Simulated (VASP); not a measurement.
Set up this calculation in VASP 6.6.1, as the native input.

- Task: single point
- Functional: PBE
- Potentials or basis: VASP PAW PBE potentials, release 64 (Li_sv, Ge_d, N)
- Cutoff: 520 eV
- k mesh: 6 × 6 × 4
- Occupations: gaussian, width 0.1 eV
- Spin: no spin polarisation
- Dipole correction: no
- Further INCAR settings: ALGO = Normal; EDIFF = 1e-06; NBANDS = 18

The structure of LiGeN lies in POSCAR:

```
LiGeN
1.0
    3.2589996400      0.0000000000      0.0000000000
    1.0392666700      3.2318964500      0.0000000000
    0.5980202500     -0.0976513800      4.5085435900
Li Ge N
1 1 1
Direct
    0.5000000000      0.0000000000      0.0000000000
    0.5000000000      0.5000000000      0.5000000000
    0.5000000000      0.5000000000      0.0000000000
```

The input as run:

INCAR

```
SYSTEM = LiGeN
ALGO = Normal ; EDIFF = 1E-6
ENCUT = 520 ; GGA = PE
ISIF = 2 ; ISMEAR = 0
LASPH = .TRUE. ; LCHARG = .FALSE.
LREAL = .FALSE. ; LWAVE = .FALSE.
NBANDS = 18 ; NELM = 80
PREC = Accurate ; SIGMA = 0.1
```

KPOINTS

```
k-points
0
G
  6 6 4
  0 0 0
```

Potentials or basis: VASP PAW PBE potentials, release 64 (Li_sv, Ge_d, N).

Run with:

```bash
$ cat potpaw_PBE.64/Li_sv/POTCAR potpaw_PBE.64/Ge_d/POTCAR potpaw_PBE.64/N/POTCAR > POTCAR
$ mpirun -np 1 vasp_std > vasp.out
```

It gave:

* Band gap on the k mesh: zero (band 11 reaches 2.75 eV, above the bottom of band 12 at 1.84 eV)

Wall time 2.2 min on 1 thread of AMD EPYC 7571, with other jobs on the host, peak memory 0.17 GiB.
